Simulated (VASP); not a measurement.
Input of a VASP 6.6.1 run:

The input INCAR:

```
SYSTEM = Zn4HO4
PREC = Accurate
ENCUT = 1000
EDIFF = 1E-6
ISMEAR = 0
SIGMA = 0.05
LREAL = .False.
LASPH = .True.
NELM = 120
ALGO = Normal
ISIF = 2
LWAVE = .False.
LCHARG = .True.
GGA = PS
LELF = .True.
LVHAR = .True.
NBANDS = 46
GGA_COMPAT = .False.
```

Contents of KPOINTS:

```
Automatic mesh
0
Gamma
  4 4 8
  0 0 0
```

Contents of POSCAR:

```
Zn4HO4
1.0
    5.5148137916      0.0000000000      0.0000000000
    0.0000000000      5.5148137916      0.0000000000
    0.0000000000      0.0000000000      3.2430062931
Zn O H
4 4 1
Direct
    0.1820657240      0.1820657240      0.5000000000
    0.8179342760      0.8179342760      0.5000000000
    0.6820657240      0.3179342760      0.0000000000
    0.3179342760      0.6820657240      0.0000000000
    0.8180023132      0.1819976868      0.5000000000
    0.1819976868      0.8180023132      0.5000000000
    0.6819976868      0.6819976868      0.0000000000
    0.3180023132      0.3180023132      0.0000000000
    1.0000405349     -0.2180023132      0.4000000000
```

Potentials or basis: VASP PAW PBE potentials, release 64 (Zn, O_h, H_h).

Launch:

```bash
$ cat potpaw_PBE.64/Zn/POTCAR potpaw_PBE.64/O_h/POTCAR potpaw_PBE.64/H_h/POTCAR > POTCAR
$ mpirun -np 1 vasp_std > vasp.out
```

**Question.** Predict the largest force.

**Answer.** 21.119 eV/Å.

**Question.** What does it give for the pressure?

**Answer.** 21.4 GPa.

**Question.** Predict the band gap on the k mesh.

**Answer.** Zero (an odd number of electrons rules out a gap without spin polarisation).

Stress tensor (GPa, compression positive):
```
43.32 -5.78 -9.61
-5.78  8.27  2.48
-9.61  2.48 12.53
```

Caveat: the PAW data sets were made with another functional, which shifts forces and pressure a little; an odd number of electrons without spin polarisation forces a metal; a magnetic or distorted state may lie lower.

Timing: the PBEsol single point behind this (9 atoms in its input) needed 13 min (wall time) on one MPI rank of Intel Xeon Platinum 8559C (Emerald Rapids). The host was shared with other jobs.
